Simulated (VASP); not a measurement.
Wanted: the native input for a VASP 6.6.1 run.

```
Task                   : single point
Functional             : PBE
Potentials or basis    : VASP PAW PBE potentials, release 64 (Y_sv)
Cutoff                 : 500 eV
k mesh                 : 16 × 16 × 9
Occupations            : methfessel-paxton, width 0.1 eV
Spin                   : no spin polarisation
Dipole correction      : no
Further INCAR settings : ALGO = Normal; EDIFF = 1e-06; NBANDS = 18
```

The structure of Y lies in POSCAR:

```
Y
1.0
    3.6474000000      0.0000000000      0.0000000000
   -1.8237000000      3.1587410578      0.0000000000
    0.0000000000      0.0000000000      5.7306000000
Y
2
Direct
    0.6666666667      0.3333333333      0.7500000000
    0.3333333333      0.6666666667      0.2500000000
```

These files were run (other wordings do the same):

INCAR

```
PREC     = Accurate       # precision mode
ENCUT    = 500            # plane-wave cutoff, eV
EDIFF    = 1E-6           # SCF threshold, eV
ISMEAR   = 1              # smearing method
SIGMA    = 0.1            # smearing width, eV
LREAL    = F              # projectors in reciprocal space
LASPH    = T              # aspherical terms in the spheres
NELM     = 120            # most SCF steps
ALGO     = Normal         # electronic algorithm
ISIF     = 2              # what is computed and relaxed
LWAVE    = F              # write WAVECAR
LCHARG   = F              # write CHGCAR
GGA      = PE             # functional
NBANDS   = 18             # bands
GGA_COMPAT= F
```

KPOINTS

```
Automatic mesh
0
Gamma
  16 16 9
```

Potentials or basis: VASP PAW PBE potentials, release 64 (Y_sv).

Run with:

```bash
$ cat potpaw_PBE.64/Y_sv/POTCAR > POTCAR
$ mpirun -np 1 vasp_std > vasp.out
```

Results of the run:

```json
{"Pressure": "-0.3 GPa", "Band gap on the k mesh": "zero (bands 11 and 12 overlap by 1.32 eV)"}
```

It took 99 s on 1 thread of Intel Xeon 8481C, with other jobs on the host, peak memory 0.3 GiB.
